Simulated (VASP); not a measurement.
Wanted: the native input for a VASP 6.6.1 run.

```yaml
Task: single point
Functional: PBE
Potentials_or_basis: VASP PAW PBE potentials, release 64 (Sn_d, O, H)
Cutoff: 520 eV
k_mesh: 3 × 3 × 1
Occupations: gaussian, width 0.1 eV
Spin: no spin polarisation
Dipole_correction: yes
Further_INCAR_settings: LREAL = Auto; ALGO = Normal; EDIFF = 1e-07; NBANDS = 131
```

The structure of Sn16H2O lies in POSCAR:

```
Sn16H2O
1.0
    9.4134234586      0.0000000000      0.0000000000
   -4.7067117293      8.1522638517      0.0000000000
    0.0000000000      0.0000000000     22.8037675430
Sn O H
16 1 2
Direct
    0.6666666667      0.3333333333      0.3508192225
    0.6666666667      0.8333333333      0.3508192225
    0.1666666667      0.3333333333      0.3508192225
    0.1666666667      0.8333333333      0.3508192225
    0.5000000000      0.5000000000      0.3929505724
    0.5000000000      0.0000000000      0.3929505724
    0.0000000000      0.5000000000      0.3929505724
    0.0000000000      0.0000000000      0.3929505724
    0.2028977187      0.4155454668      0.4856536999
    0.2056134186     -0.0844005940      0.4856124975
    0.7083886175      0.4164571200      0.4854978710
    0.7071814099     -0.0817865644      0.4855947017
    1.0399516156      0.5872142266      0.5405196204
    1.0411885596      0.0849952941      0.5388188864
    0.5390734994      0.5854736913      0.5360795336
    0.5402195218      0.0857197763      0.5383710060
    0.8522865143      0.6579008157      0.6563533210
    0.8157774187      0.5688410904      0.6844344902
    0.7522036154      0.6344706017      0.6355403221
```

These files were run (other wordings do the same):

INCAR

```
SYSTEM = Sn16H2O
PREC = Accurate ; ENCUT = 520
EDIFF = 1E-7 ; ISMEAR = 0
SIGMA = 0.1 ; LREAL = Auto
LASPH = .True. ; NELM = 60
ALGO = Normal ; ISIF = 2
LWAVE = .False. ; LCHARG = .False.
LDIPOL = .True. ; IDIPOL = 3
DIPOL = 0.5 0.5 0.476 ; GGA = PE
NBANDS = 131 ; KPAR = 2
```

KPOINTS

```
regular mesh
0
Gamma
  3 3 1
  0 0 0
```

Potentials or basis: VASP PAW PBE potentials, release 64 (Sn_d, O, H).

Launch:

```sh
$ cat potpaw_PBE.64/Sn_d/POTCAR potpaw_PBE.64/O/POTCAR potpaw_PBE.64/H/POTCAR > POTCAR
$ mpirun -np 4 vasp_std > vasp.out
```

It gave:

| Property | Result |
| --- | --- |
| Largest force | 0.648 eV/Å |
| Band gap on the k mesh | 0.18 eV |

Caveat: spin-orbit coupling is left out, which moves the levels of the heavy elements.

It took 10 min on 4 MPI ranks on Intel(R) Xeon(R) 6975P-C (Granite Rapids) (shared host), peak memory 1.1 GiB a rank.
